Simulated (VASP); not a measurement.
# NbSb (WC type) (P-6m2) in VASP: relaxation of cell and atoms with PBE

Aim: the relaxation of cell and atoms of NbSb (WC type) with PBE.

Program: VASP 6.6.1. These are calculated values, not measurements. Logs are shortened: lines on timing, memory, paths and dates and some standing lists are left out, and cuts for length are marked.

### 1 The cell of the first run

It takes space group P-6m2 (No. 187, hexagonal). Conventional cell: a = 3.735 Å, b = 3.735 Å, c = 3.660 Å, α = 90.00°, β = 90.00°, γ = 120.00°. Within 3.8 Å of Nb (site symmetry -6m2) lie 6 Sb at 2.83 Å and 8 Nb at 3.66 to 3.73 Å. Sb (site symmetry -6m2) has 6 Nb at 2.83 Å and 8 Sb at 3.66 to 3.73 Å within 3.8 Å.

### 2 Relaxation of cell and atoms, PBE

The input, INCAR:

```
PREC = Accurate
ENCUT = 600
EDIFF = 1E-6
ISMEAR = -1
SIGMA = 0.05
LREAL = F
LASPH = T
NELM = 100
ALGO = Normal
ISIF = 3
LWAVE = F
LCHARG = F
GGA = PE
IBRION = 2
NSW = 100
EDIFFG = -0.005
```

The input, KPOINTS:

```
Automatic mesh
0
Gamma
  11 11 10
```

The input, POSCAR:

```
NbSb
1.0
    3.7348300949      0.0000000000      0.0000000000
   -1.8674150475      3.2344577410      0.0000000000
    0.0000000000      0.0000000000      3.6601334930
Nb Sb
1 1
Direct
    0.0000000000      0.0000000000      0.0000000000
    0.3333333333      0.6666666667      0.5000000000
```

Potentials or basis: VASP PAW PBE potentials, release 64 (Nb_sv, Sb).

Launch:

```console
$ cat potpaw_PBE.64/Nb_sv/POTCAR potpaw_PBE.64/Sb/POTCAR > POTCAR
$ mpirun -np 1 vasp_std > vasp.out
```

OUTCAR:

```text
PREC = Accurate
   ENCUT = 600
   EDIFF = 1E-6
   ISMEAR = -1
   LREAL = F
   LASPH = T
   NELM = 100
   ISIF = 3
   GGA = PE
   IBRION = 2
   NSW = 100
   EDIFFG = -0.005

 ion  position               nearest neighbor table
   1  0.000  0.000  0.000-   2 2.83   2 2.83   2 2.83   2 2.83   2 2.83   2 2.83
   2  0.333  0.667  0.500-   1 2.83   1 2.83   1 2.83   1 2.83   1 2.83   1 2.83

  LATTYP: Found a hexagonal cell.
 ALAT       =     3.7348300949
 C/A-ratio  =     0.9800000000

  Lattice vectors:

 A1 = (   3.7348300949,   0.0000000000,   0.0000000000)
 A2 = (  -1.8674150475,   3.2344577410,   0.0000000000)
 A3 = (   0.0000000000,   0.0000000000,   3.6601334930)

Analysis of symmetry for initial positions (statically):
=====================================================================
 Subroutine PRICEL returns:
 Original cell was already a primitive cell.

 Routine SETGRP: Setting up the symmetry group for a
 hexagonal supercell.

 Subroutine GETGRP returns: Found 12 space group operations
 (whereof 12 operations were pure point group operations)
 out of a pool of 24 trial point group operations.

The static configuration has the point symmetry D_3h.

Analysis of symmetry for dynamics (positions and initial velocities):
=====================================================================
 Subroutine PRICEL returns:
 Original cell was already a primitive cell.

 Routine SETGRP: Setting up the symmetry group for a
 hexagonal supercell.

 Subroutine GETGRP returns: Found 12 space group operations
 (whereof 12 operations were pure point group operations)
 out of a pool of 24 trial point group operations.

The dynamic configuration has the point symmetry D_3h.

 Subroutine INISYM returns: Found 12 space group operations
 (whereof 12 operations are pure point group operations),
 and found     1 'primitive' translations

----------------------------------------------------------------------------------------

                                     Primitive cell

  volume of cell :      44.2150

  direct lattice vectors                    reciprocal lattice vectors
     3.734830095  0.000000000  0.000000000     0.267749797  0.154585417  0.000000000
    -1.867415047  3.234457741  0.000000000     0.000000000  0.309170835  0.000000000
     0.000000000  0.000000000  3.660133493     0.000000000  0.000000000  0.273214079

  length of vectors
     3.734830095  3.734830095  3.660133493     0.309170835  0.309170835  0.273214079

  position of ions in fractional coordinates (direct lattice)
     0.000000000  0.000000000  0.000000000
     0.333333333  0.666666667  0.500000000

  ion indices of the primitive-cell ions
   primitive index   ion index
                 1           1
                 2           2

----------------------------------------------------------------------------------------

 KPOINTS: Automatic mesh

Automatic generation of k-mesh.
 Grid dimensions read from file:
 generate k-points for:   11   11   10

 Generating k-lattice:

  Cartesian coordinates                     Fractional coordinates (reciprocal lattice)
     0.024340891  0.014053220  0.000000000     0.090909091  0.000000000  0.000000000
     0.000000000  0.028106440  0.000000000     0.000000000  0.090909091  0.000000000
     0.000000000  0.000000000  0.027321408     0.000000000  0.000000000  0.100000000

  Length of vectors
     0.028106440  0.028106440  0.027321408

  Shift w.r.t. Gamma in fractional coordinates (k-lattice)
     0.000000000  0.000000000  0.000000000

 Subroutine IBZKPT returns following result:
 ===========================================

 Found     96 irreducible k-points:

 Following reciprocal coordinates:
            Coordinates               Weight
  0.000000  0.000000  0.000000      1.000000
  0.090909  0.000000  0.000000      6.000000
  0.181818 -0.000000  0.000000      6.000000
  0.272727 -0.000000  0.000000      6.000000
  0.363636 -0.000000  0.000000      6.000000
  0.454545  0.000000  0.000000      6.000000
[... 16 lines left out ...]
  0.090909  0.090909  0.100000     12.000000
  0.181818  0.090909  0.100000     24.000000
 [... further k-points ...]
   k-points           NKPTS =     96   k-points in BZ     NKDIM =     96   number of bands    NBANDS=     13
   number of dos      NEDOS =    301   number of ions     NIONS =      2
   total plane-waves  NPLWV =  27000
   dimension x,y,z NGX =    30 NGY =   30 NGZ =   30
   dimension x,y,z NGXF=    60 NGYF=   60 NGZF=   60
   ions per type =               1   1
   NGX,Y,Z   is equivalent  to a cutoff of  13.35, 13.35, 13.63 a.u.
   NGXF,Y,Z  is equivalent  to a cutoff of  26.71, 26.71, 27.25 a.u.
 SYSTEM =  unknown system
   PREC   = accura    normal or accurate (medium, high low for compatibility)
   ISTART =      0    job   : 0-new  1-cont  2-samecut
   ICHARG =      2    charge: 1-file 2-atom 10-const
   ISPIN  =      1    spin polarized calculation?
   LNONCOLLINEAR =      F non collinear calculations
   LSORBIT =      F    spin-orbit coupling
   LASPH  =      T    aspherical Exc in radial PAW
   ENCUT  =  600.0 eV  44.10 Ry    6.64 a.u.   7.46  7.46  7.31*2*pi/ulx,y,z
   NELM   =    100;   NELMIN=  2; NELMDL= -5     # of ELM steps
   EDIFF  = 0.1E-05   stopping-criterion for ELM
   LREAL  =      F    real-space projection
   EDIFFG = -.5E-02   stopping-criterion for IOM
   NSW    =    100    number of steps for IOM
   IBRION =      2    ionic relax: 0-MD 1-quasi-New 2-CG
   NFREE  =      1    steps in history (QN), initial steepest desc. (CG)
   ISIF   =      3    stress and relaxation
   ISYM   =      2    0-nonsym 1-usesym 2-fastsym
   POTIM  = 0.5000    time-step for ionic-motion
   TEBEG  =    0.0;   TEEND  =   0.0 temperature during run
   PSTRESS=    0.0 pullay stress
   NELECT =      18.0000    total number of electrons
   NUPDOWN=      -1.0000    fix difference up-down
   EMIN   =  10.00;   EMAX   =-10.00  energy-range for DOS
   EFERMI =   0.00;   METHOD = LEGACY
   ISMEAR =    -1;   SIGMA  =   0.05  broadening in eV -4-tet -1-fermi 0-gaus
   EFERMI_NEDOS =   21; number of points for ismear=-14 and -15
   IALGO  =     38    algorithm
   IMIX   =      4    mixing-type and parameters
     AMIX     =   0.40;   BMIX     =  1.00
     AMIX_MAG =   1.60;   BMIX_MAG =  1.00
  volume/ion in A,a.u.               =      22.11       149.19
  Fermi-wavevector in a.u.,A,eV,Ry     =   1.213322  2.292845 20.029806  1.472149
  Thomas-Fermi vector in A             =   2.348777
   LORBIT       =      0    0 simple, 1 ext, 2 COOP (PROOUT), +10 PAW based schemes
   GGA     = PE    functional components
   LHFCALC =     F    Hartree Fock is set to
   AEXX    =    0.0000 exact exchange contribution
   IVDW    =     0    specifies the selected vdW correction
   LEPSILON=     F    determine dielectric tensor
   LRPA    =     F    only Hartree local field effects (RPA)
 conjugate gradient relaxation of ions
 non-spin polarized calculation
  energy-cutoff  :      600.00
  volume of cell :       44.21
 maximum number of plane-waves:      1501
 NGX is ok and might be reduce to    30

--------------------------------------- Ionic step        1  -------------------------------------------

 number of electron      17.9999999 magnetization

 Free energy of the ion-electron system (eV)
  ---------------------------------------------------
  ext. energy  EPLUGINS =         0.00000000
  ---------------------------------------------------
  free energy    TOTEN  =       -14.64843735 eV

  energy without entropy =      -14.64436872  energy(sigma->0) =      -14.64640304

 E-fermi :   9.6647     XC(G=0): -11.1918

 val. band max:        9.6385237288   @ k =   0.0000   0.0000   0.3000
 cond. band min:       9.6675818731   @ k =   0.0909   0.0000   0.3000
 fundamental gap:      0.0290581443
 Fermi energy:         9.6647133593

 k-point     1 :       0.0000    0.0000    0.0000
  band No.  band energies     occupation
      1     -45.4374      2.00000
      2     -21.5148      2.00000
      3     -21.4471      2.00000
      4     -21.4471      2.00000
      5      -1.7378      2.00000
      6       7.6687      2.00000
      7       8.0014      2.00000
      8       8.0014      2.00000
      9      10.0206      0.00162
     10      10.5819      0.00000
     11      10.5819      0.00000
     12      14.1872      0.00000
     13      14.1872      0.00000
[... 353 lines left out ...]
 k-point    24 :       0.1818    0.0909    0.1000
  band No.  band energies     occupation
      1     -45.4333      2.00000
      2     -21.5157      2.00000
      3     -21.4982      2.00000
      4     -21.4611      2.00000
      5      -0.8909      2.00000
      6       6.4096      2.00000
      7       7.6837      2.00000
      8       8.1637      2.00000
      9       8.8342      2.00000
     10      10.2384      0.00002
     11      12.1438      0.00000
     12      12.5958      0.00000
     13      13.0294      0.00000

 [... further k-points ...]
[... 5 lines left out ...]
  --------------------------------------------------------------------------------------
  -------------------------------------------------------------------------------------
  Total       -1.0442967     -1.0442967      0.2007056      0.0000000      0.0000000     -0.0000000
  in kB      -37.8412292    -37.8412292      7.2727866      0.0000000      0.0000000     -0.0000000
  external PRESSURE =     -22.8032239 kB  Pullay stress =       0.0000000 kB
[... 165 lines left out ...]
  energy  without entropy=      -14.6891637907  energy(sigma->0) =      -14.69146944

--------------------------------------- Ionic step        6  -------------------------------------------

 number of electron      17.9999998 magnetization

 Free energy of the ion-electron system (eV)
  ---------------------------------------------------
  ext. energy  EPLUGINS =         0.00000000
  ---------------------------------------------------
  free energy    TOTEN  =       -14.69378577 eV

  energy without entropy =      -14.68917776  energy(sigma->0) =      -14.69148177

 E-fermi :  10.2956     XC(G=0): -11.3932

 val. band max:       10.2406208217   @ k =   0.3636   0.0909   0.0000
 cond. band min:      10.3014635592   @ k =   0.3636   0.1818   0.0000
 fundamental gap:      0.0608427375
 Fermi energy:        10.2955850015

 k-point     1 :       0.0000    0.0000    0.0000
  band No.  band energies     occupation
      1     -44.8251      2.00000
      2     -20.9775      2.00000
      3     -20.7942      2.00000
      4     -20.7942      2.00000
      5      -1.4761      2.00000
      6       7.9818      2.00000
      7       8.9013      2.00000
      8       8.9013      2.00000
      9       9.7161      1.99998
     10      11.1396      0.00000
     11      11.1396      0.00000
     12      15.0763      0.00000
     13      15.0763      0.00000
[... 353 lines left out ...]
 k-point    24 :       0.1818    0.0909    0.1000
  band No.  band energies     occupation
      1     -44.8188      2.00000
      2     -20.9707      2.00000
      3     -20.8699      2.00000
      4     -20.8153      2.00000
      5      -0.5305      2.00000
      6       7.1061      2.00000
      7       7.8333      2.00000
      8       8.7449      2.00000
      9       9.5391      2.00000
     10      10.7867      0.00011
     11      12.6769      0.00000
     12      13.0670      0.00000
     13      13.6643      0.00000

 [... further k-points ...]
[... 5 lines left out ...]
  --------------------------------------------------------------------------------------
  -------------------------------------------------------------------------------------
  Total        0.0080823      0.0080823      0.0085106     -0.0000000     -0.0000000     -0.0000000
  in kB        0.3040569      0.3040569      0.3201687     -0.0000000     -0.0000000     -0.0000000
  external PRESSURE =       0.3094275 kB  Pullay stress =       0.0000000 kB
[... 17 lines left out ...]
  FREE ENERGIE OF THE ION-ELECTRON SYSTEM (eV)
  ---------------------------------------------------
  free  energy   TOTEN  =       -14.6937857688 eV

  energy  without entropy=      -14.6891777646  energy(sigma->0) =      -14.69148177

 reached required accuracy - stopping structural energy minimisation
```

Wall time 3.4 min (1 thread of Intel Xeon Platinum 8259CL at 2.50GHz (Skylake/Cascade Lake), shared host); peak memory 0.23 GiB.

Results:

* Free energy: -14.6938 eV
* Relaxed volume: 21.29 Å³/atom
* Relaxed cell: a = 3.591 Å, b = 3.591 Å, c = 3.813 Å, α = 90.00°, β = 90.00°, γ = 120.00°
* Space group after relaxing (to 0.1 Å): P-6m2 (No. 187)
* Energy gained by relaxing: 22.7 meV/atom
* Ionic steps: 6
* Pressure after relaxing: 0.0 GPa
* Band gap on the k mesh: zero (bands 9 and 10 overlap by 0.31 eV)

The path:
| step | energy change (eV) | largest force (eV/Å) | pressure (GPa) | volume (Å³) |
| --- | --- | --- | --- | --- |
| 1 | 0.0000 | 0.0000 | -2.28 | 44.21 |
| 2 | -0.0226 | 0.0000 | 2.69 | 42.22 |
| 3 | -0.0234 | 0.0000 | 1.92 | 42.50 |
| 4 | -0.0431 | 0.0000 | 0.59 | 42.57 |
| 5 | -0.0453 | 0.0000 | 0.00 | 42.59 |
| 6 | -0.0453 | 0.0000 | 0.03 | 42.59 |

Final structure:
```cif
data_structure
_symmetry_space_group_name_H-M 'P 1'
_symmetry_Int_Tables_number 1
_cell_length_a 3.5912
_cell_length_b 3.5912
_cell_length_c 3.8132
_cell_angle_alpha 90.000
_cell_angle_beta 90.000
_cell_angle_gamma 120.000
_cell_volume 42.59
loop_
_atom_site_label
_atom_site_type_symbol
_atom_site_fract_x
_atom_site_fract_y
_atom_site_fract_z
_atom_site_occupancy
Nb1 Nb 0.00000 0.00000 0.00000 1
Sb1 Sb 0.33333 0.66667 0.50000 1
```

Caveat: spin-orbit coupling is left out, which moves the levels of the heavy elements.

The gap in the log of VASP goes by the Fermi energy; the results here count the filled bands.